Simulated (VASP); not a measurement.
**Au: single point with PBEsol**

The system is Au.

```
Au
1.0
     0.00000    2.04182    2.04182
     2.04182    0.00000    2.04182
     2.04182    2.04182    0.00000
Au
1
Direct
  0.00000 0.00000 0.00000
```

```json
{"Program": "VASP 6.6.1", "Task": "single point", "Functional": "PBEsol", "Potentials or basis": "VASP PAW PBE potentials, release 64 (Au)", "Cutoff": "500 eV", "k mesh": "18 × 18 × 18", "Occupations": "gaussian, width 0.1 eV", "Spin": "no spin polarisation"}
```

```json
{
  "Pressure": "-0.3 GPa",
  "Band gap on the k mesh": "zero (an odd number of electrons rules out a gap without spin polarisation)"
}
```

Levels at points of the mesh, in eV from the Fermi level:
```csv
k point,band 3,band 4,band 5,band 6,band 7,band 8,band 9,band 10
"(0.00, 0.00, 0.00)",-4.65,-4.65,-3.12,-3.12,14.53,18.53,18.53,18.53
"(0.50, 0.00, 0.00)",-4.69,-1.91,-1.91,-1.00,3.09,13.97,17.13,17.13
"(0.50, 0.50, 0.00)",-1.96,-1.59,-1.59,0.98,5.78,9.99,9.99,17.21
```

Run time: 27 s on 1 thread of Intel(R) Xeon(R) Processor (Emerald Rapids) (shared host), peak memory 0.17 GiB.

Caveat: the PAW data sets were made with another functional, which shifts forces and pressure a little; spin-orbit coupling is left out, which moves the levels of the heavy elements.
